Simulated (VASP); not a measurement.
# SnC4 (P3m1) in VASP: single point with PBE

Aim: the single point of SnC4 with PBE.

Everything below comes from runs of VASP 6.6.1. Logs are shortened: lines on timing, memory, paths and dates and some standing lists are left out, and cuts for length are marked.

### 1 The cell of the first run

The structure is trigonal, space group P3m1 (No. 156). Conventional cell: a = 4.918 Å, b = 4.918 Å, c = 8.716 Å, α = 90.00°, β = 90.00°, γ = 120.00°. Sn (site symmetry 3m) has 3 Sn at 2.92 Å within 3.8 Å. Sn (site symmetry 3m) has 3 Sn at 2.92 Å and 1 C at 3.87 Å within 3.9 Å. Within 1.9 Å of C (site symmetry 3m) lie 3 C at 1.42 Å. Within 1.9 Å of C (site symmetry m) lie 3 C at 1.42 Å. Within 1.9 Å of C (site symmetry 3m) lie 3 C at 1.42 Å. C (site symmetry m) has 3 C at 1.42 Å within 1.9 Å.

### 2 Single point, PBE

The input, INCAR:

```
SYSTEM = SnC4
  PREC = Accurate
  ENCUT = 600
  EDIFF = 1E-6
  ISMEAR = 0
  SIGMA = 0.2
  LREAL = .False.
  LASPH = .True.
  NELM = 120
  ALGO = Normal
  ISIF = 2
  LWAVE = .False.
  LCHARG = .True.
  GGA = PE
  LELF = .True.
  LVHAR = .True.
  NBANDS = 41
  GGA_COMPAT = .False.
```

The input, KPOINTS:

```
Automatic mesh
0
Gamma
  4 4 2
  0 0 0
```

The input, POSCAR:

```
SnC4
1.0
    4.9184104561      0.0000000000      0.0000000000
   -2.4592052280      4.2594684012      0.0000000000
    0.0000000000      0.0000000000      8.7157178165
Sn C
2 8
Direct
    0.0000000000      0.0000000000      0.4734507204
    0.3333333333      0.6666666667      0.5522973650
    0.3333333333      0.6666666667     -0.0032644346
    0.1666706066      0.8333293934     -0.0032514801
    0.6666587868      0.8333293934     -0.0032514801
    0.1666706066      0.3333412132     -0.0032514801
    0.6666666667      0.3333333333     -0.0031674385
    0.8333239426      0.1666760574     -0.0031872573
    0.8333239426      0.6666478852     -0.0031872573
    0.3333521148      0.1666760574     -0.0031872573
```

Potentials or basis: VASP PAW PBE potentials, release 64 (Sn_d, C).

On the command line:

```
$ cat potpaw_PBE.64/Sn_d/POTCAR potpaw_PBE.64/C/POTCAR > POTCAR
$ mpirun -np 1 vasp_std > vasp.out
```

OUTCAR:

```text
SYSTEM = SnC4
   PREC = Accurate
   ENCUT = 600
   EDIFF = 1E-6
   ISMEAR = 0
   LREAL = .False.
   LASPH = .True.
   NELM = 120
   ISIF = 2
   GGA = PE

 ion  position               nearest neighbor table
   1  0.000  0.000  0.473-   2 2.92   2 2.92   2 2.92
   2  0.333  0.667  0.552-   1 2.92   1 2.92   1 2.92
   3  0.333  0.667  0.997-   4 1.42   6 1.42   5 1.42
   4  0.167  0.833  0.997-   3 1.42  10 1.42   9 1.42
   5  0.667  0.833  0.997-   3 1.42   9 1.42   8 1.42
   6  0.167  0.333  0.997-   3 1.42  10 1.42   8 1.42
   7  0.667  0.333  0.997-   8 1.42   9 1.42  10 1.42
   8  0.833  0.167  0.997-   7 1.42   5 1.42   6 1.42
   9  0.833  0.667  0.997-   7 1.42   5 1.42   4 1.42
  10  0.333  0.167  0.997-   7 1.42   6 1.42   4 1.42

  LATTYP: Found a hexagonal cell.
 ALAT       =     4.9184104561
 C/A-ratio  =     1.7720598747

  Lattice vectors:

 A1 = (   4.9184104561,   0.0000000000,   0.0000000000)
 A2 = (  -2.4592052280,   4.2594684012,   0.0000000000)
 A3 = (   0.0000000000,   0.0000000000,   8.7157178165)

Analysis of symmetry for initial positions (statically):
=====================================================================
 Subroutine PRICEL returns:
 Original cell was already a primitive cell.

 Routine SETGRP: Setting up the symmetry group for a
 hexagonal supercell.

 Subroutine GETGRP returns: Found  6 space group operations
 (whereof  6 operations were pure point group operations)
 out of a pool of 24 trial point group operations.

The static configuration has the point symmetry C_3v.

Analysis of symmetry for dynamics (positions and initial velocities):
=====================================================================
 Subroutine PRICEL returns:
 Original cell was already a primitive cell.

 Routine SETGRP: Setting up the symmetry group for a
 hexagonal supercell.

 Subroutine GETGRP returns: Found  6 space group operations
 (whereof  6 operations were pure point group operations)
 out of a pool of 24 trial point group operations.

The dynamic configuration has the point symmetry C_3v.

 Subroutine INISYM returns: Found  6 space group operations
 (whereof  6 operations are pure point group operations),
 and found     1 'primitive' translations

----------------------------------------------------------------------------------------

[... 98 lines left out ...]
   ISYM   =      2    0-nonsym 1-usesym 2-fastsym
   POTIM  = 0.5000    time-step for ionic-motion
   TEBEG  =    0.0;   TEEND  =   0.0 temperature during run
   PSTRESS=    0.0 pullay stress
   NELECT =      60.0000    total number of electrons
   NUPDOWN=      -1.0000    fix difference up-down
   EMIN   =  10.00;   EMAX   =-10.00  energy-range for DOS
   EFERMI =   0.00;   METHOD = LEGACY
   ISMEAR =     0;   SIGMA  =   0.20  broadening in eV -4-tet -1-fermi 0-gaus
   EFERMI_NEDOS =   21; number of points for ismear=-14 and -15
   IALGO  =     38    algorithm
   IMIX   =      4    mixing-type and parameters
     AMIX     =   0.40;   BMIX     =  1.00
     AMIX_MAG =   1.60;   BMIX_MAG =  1.00
  volume/ion in A,a.u.               =      18.26       123.22
  Fermi-wavevector in a.u.,A,eV,Ry     =   1.129703  2.134828 17.364136  1.276228
  Thomas-Fermi vector in A             =   2.266397
   LORBIT       =      0    0 simple, 1 ext, 2 COOP (PROOUT), +10 PAW based schemes
   GGA     = PE    functional components
   LHFCALC =     F    Hartree Fock is set to
   AEXX    =    0.0000 exact exchange contribution
   IVDW    =     0    specifies the selected vdW correction
   LEPSILON=     F    determine dielectric tensor
   LRPA    =     F    only Hartree local field effects (RPA)
 non-spin polarized calculation
 Gauss-broadening in eV      SIGMA  =   0.20
  energy-cutoff  :      600.00
  volume of cell :      182.59
 maximum number of plane-waves:      6112
 NGX is ok and might be reduce to    40

 number of electron      59.9999999 magnetization

 Free energy of the ion-electron system (eV)
  ---------------------------------------------------
  ext. energy  EPLUGINS =         0.00000000
  ---------------------------------------------------
  free energy    TOTEN  =       -80.48566627 eV

  energy without entropy =      -80.45873643  energy(sigma->0) =      -80.47220135

 E-fermi :   2.5814     XC(G=0):  -8.1514

 val. band max:        2.4743424310   @ k =   0.0000   0.0000   0.0000
 cond. band min:       3.5851237596   @ k =   0.5000   0.0000   0.5000
 fundamental gap:      1.1107813286
 Fermi energy:         2.5814394680

 k-point     1 :       0.0000    0.0000    0.0000
  band No.  band energies     occupation
      1     -18.4442      2.00000
      2     -18.4442      2.00000
      3     -18.4414      2.00000
      4     -18.4120      2.00000
      5     -18.4120      2.00000
      6     -18.3331      2.00000
[... 341 lines left out ...]
     40      10.1976      0.00000
     41      10.7482      0.00000

------------------------ aborting loop because EDIFF is reached ----------------------------------------

  FORCE on cell =-STRESS in cart. coord.  units (eV):
  Direction    XX          YY          ZZ          XY          YZ          ZX
  --------------------------------------------------------------------------------------
  -------------------------------------------------------------------------------------
  Total        0.2522415      0.2522415      0.1933789      0.0000000      0.0000000     -0.0000000
  in kB        2.2133176      2.2133176      1.6968222      0.0000000      0.0000000     -0.0000000
  external PRESSURE =       2.0411525 kB  Pullay stress =       0.0000000 kB

 VOLUME and BASIS-vectors are now :
 -----------------------------------------------------------------------------
  energy-cutoff  :      600.00
  volume of cell :      182.59
      direct lattice vectors                 reciprocal lattice vectors
     4.918410456  0.000000000  0.000000000     0.203317720  0.117385540  0.000000000
    -2.459205228  4.259468401  0.000000000     0.000000000  0.234771081  0.000000000
     0.000000000  0.000000000  8.715717816     0.000000000  0.000000000  0.114735243

 POSITION                                       TOTAL-FORCE (eV/Angst)
 -----------------------------------------------------------------------------------
      0.00000      0.00000      4.12646        -0.000000     -0.000000     -0.012812
     -0.00000      2.83965      4.81367        -0.000000     -0.000000     -0.031507
     -0.00000      2.83965      8.68727        -0.000000     -0.000000     -0.007699
     -1.22957      3.54954      8.68738        -0.018283      0.010555      0.017273
      1.22957      3.54954      8.68738         0.018283      0.010555      0.017273
      0.00000      1.41986      8.68738        -0.000000     -0.021111      0.017273
      2.45921      1.41982      8.68811        -0.000000     -0.000000     -0.009834
      3.68874      0.70995      8.68794         0.004429     -0.002557      0.003344
      2.45921      2.83957      8.68794         0.000000      0.005114      0.003344
      1.22967      0.70995      8.68794        -0.004429     -0.002557      0.003344
 -----------------------------------------------------------------------------------
    total drift:                                0.000000     -0.000000     -0.000026

  FREE ENERGIE OF THE ION-ELECTRON SYSTEM (eV)
  ---------------------------------------------------
  free  energy   TOTEN  =       -80.4856662677 eV

  energy  without entropy=      -80.4587364311  energy(sigma->0) =      -80.47220135
```

stdout:

```text
POSCAR found type information on POSCAR SnC
 POSCAR found :  2 types and      10 ions
 scaLAPACK will be used
 LDA part: xc-table for (Slater+PW92), standard interpolation
 POSCAR, INCAR and KPOINTS ok, starting setup
 FFT: planning ... GRIDC
 FFT: planning ... GRID_SOFT
 FFT: planning ... GRID
 WAVECAR not read
 entering main loop
```

Run time: 90 s. Hardware: 1 thread of Intel Xeon 8481C, shared host; peak memory 0.34 GiB.

Results:

```yaml
Free_energy: -80.4857 eV
Pressure: 0.2 GPa
Largest_force: 0.032 eV/Å
Band_gap_on_the_k_mesh: zero (bands 30 and 31 overlap by 0.11 eV)
```

Forces in eV/Å, atoms in the order of the input:
```
Sn   0.000  0.000 -0.013
Sn   0.000  0.000 -0.032
C    0.000  0.000 -0.008
C   -0.018  0.011  0.017
C    0.018  0.011  0.017
C    0.000 -0.021  0.017
C    0.000  0.000 -0.010
C    0.004 -0.003  0.003
C    0.000  0.005  0.003
C   -0.004 -0.003  0.003
```

Levels at points of the mesh, in eV from the Fermi level:
```csv
k point,band 26,band 27,band 28,band 29,band 30,band 31,band 32,band 33,band 34,band 35
"(0.00, 0.00, 0.00)",-2.17,-2.17,-2.16,-0.22,-0.22,-0.11,1.77,1.86,1.86,2.68
"(0.50, 0.00, 0.00)",-4.86,-2.57,-2.56,-1.24,-0.33,1.17,1.43,3.04,3.04,5.00
"(0.00, 0.00, 0.50)",-2.18,-2.18,-2.16,-0.25,-0.21,-0.21,1.86,1.86,1.88,3.15
"(0.50, 0.00, 0.50)",-4.86,-2.58,-2.57,-1.21,-0.45,1.00,1.41,3.04,3.04,5.29
```

Caveat: the k points lie up to 0.37 Å⁻¹ apart; semilocal functionals underestimate gaps, and a narrow one can read as zero; spin-orbit coupling is left out, which moves the levels of the heavy elements.

The gap in the log of VASP goes by the Fermi energy; the results here count the filled bands.